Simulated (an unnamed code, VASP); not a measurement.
## One calculation of Pd, two programs

```
CELL_PARAMETERS angstrom
0.00000 1.94650 1.94650
1.94650 0.00000 1.94650
1.94650 1.94650 0.00000
ATOMIC_POSITIONS crystal
Pd 0.00000 0.00000 0.00000
```

Alike in both runs: task relaxation of cell and atoms; functional B3LYP; k mesh 6 × 6 × 6; occupations fermi-dirac, width 0.05 eV; no spin polarisation.

|  | VASP | unnamed code |
| --- | --- | --- |
| version | VASP 6.6.1 | unnamed code |
| potentials or method | VASP PAW PBE potentials, release 64 (Pd) | unnamed-code PAW |
| plane-wave cutoff (eV) | 600 | 420 |
| valence electrons in the cell | 10 | 18 |

```csv
,VASP,unnamed code,unnamed code less VASP
"gap on the k mesh at the Fermi level, each at its own relaxed structure (eV)",none,none,-
relaxed volume (Å³/atom),15.74,15.70,-0.049
relaxed length of the cell vector where the two differ most in proportion (Å),2.813,2.810,-0.0029
```

VASP's potentials were made for PBE, not for B3LYP. A gap of «none» marks a metal or a gap that the smearing closes. VASP's potentials hold 10 valence electrons a cell and the unnamed code's 18, so a difference there can come from the potentials and not from the codes.

The k mesh is coarse, so the values compare programs but aren't converged. Noted on the unnamed code's run: the plane-wave basis is chosen anew once the cell has moved, so the energies of steps on either side of that aren't comparable.

Time and hardware:

|  | VASP | unnamed code |
| --- | --- | --- |
| wall time | not given | 25 s |
| run on | 1 core | 2 threads |
| processor | Intel Xeon Platinum 8488C (Sapphire Rapids) | Arm Neoverse V1 |
| launch command | `mpirun -np 1 vasp_std > vasp.out` | `dft run input.yaml --threads 2 --pin off --max-ram 5632MiB --backend cpu --events-out ev --progress --plain --runs-dir out` |

Each time is that of a single run on a host shared with other jobs, which can slow it. The unnamed code's time covers its whole relaxation, of 6 steps. The unnamed code was a development build. These times show the scale of the cost.
